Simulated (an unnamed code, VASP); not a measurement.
Ti in VASP and in the unnamed code

```
Ti
1.0
     4.45106    0.00000    0.00000
    -2.22553    3.85473    0.00000
     0.00000    0.00000    2.77044
Ti
3
Direct
  0.00000 0.00000 0.00000
  0.33333 0.66667 0.42276
  0.66667 0.33333 0.57724
```

Change from the starting cell: mode 4 frozen in at -0.214 Å and mode 5 at +0.000 Å (largest displacements).

Alike in both runs: task single point; functional LDA; k mesh 12 × 12 × 14; occupations gaussian, width 0.15 eV; no spin polarisation.

|  | VASP | unnamed code |
| --- | --- | --- |
| version | VASP 6.6.1 | unnamed code |
| potentials or method | VASP PAW LDA potentials, release 64 (Ti_sv) | scalar-relativistic, plane waves, PAW |
| plane-wave cutoff (eV) | 520 | 520 |
| valence electrons in the cell | 36 | 36 |

VASP gave:

| Property | Result |
| --- | --- |
| gap on the k mesh at the Fermi level (eV) | none |
| pressure (GPa) | -0.1 |
| traceless stress, the component that is largest in VASP (GPa) | 1.69 |
| rms of the force components (eV/Å) | 0.327 |

Estimate the unnamed code's values.

gap on the k mesh at the Fermi level (eV): none; pressure (GPa): 0.2; traceless stress, the component that is largest in VASP (GPa): 1.67; rms of the force components (eV/Å): 0.331.

The unnamed code warns that its potentials were made for another functional, while VASP's fit it. LDA's correlation is that of Perdew and Zunger in VASP and of Perdew and Wang (1992) in the unnamed code. Atom by atom the forces differ by 0.004 eV/Å (rms over components). A gap of «none» marks a metal or a gap that the smearing closes.

Cost of the runs:

|  | VASP | unnamed code |
| --- | --- | --- |
| wall time | not given | 19 s |
| run on | 1 core | 2 threads |
| processor | AMD EPYC 9R45 (Zen 5) | Arm Neoverse N1 |
| launch command | `mpirun -np 1 vasp_std > vasp.out` | `dft run input.yaml --threads 2 --pin off --max-ram 4096MiB --backend cpu --events-out ev --progress --plain --runs-dir out` |

Each time is that of a single run on a host shared with other jobs, which can slow it. A time includes anything else that the run computed. The unnamed code was a development build. These times show the scale of the cost.
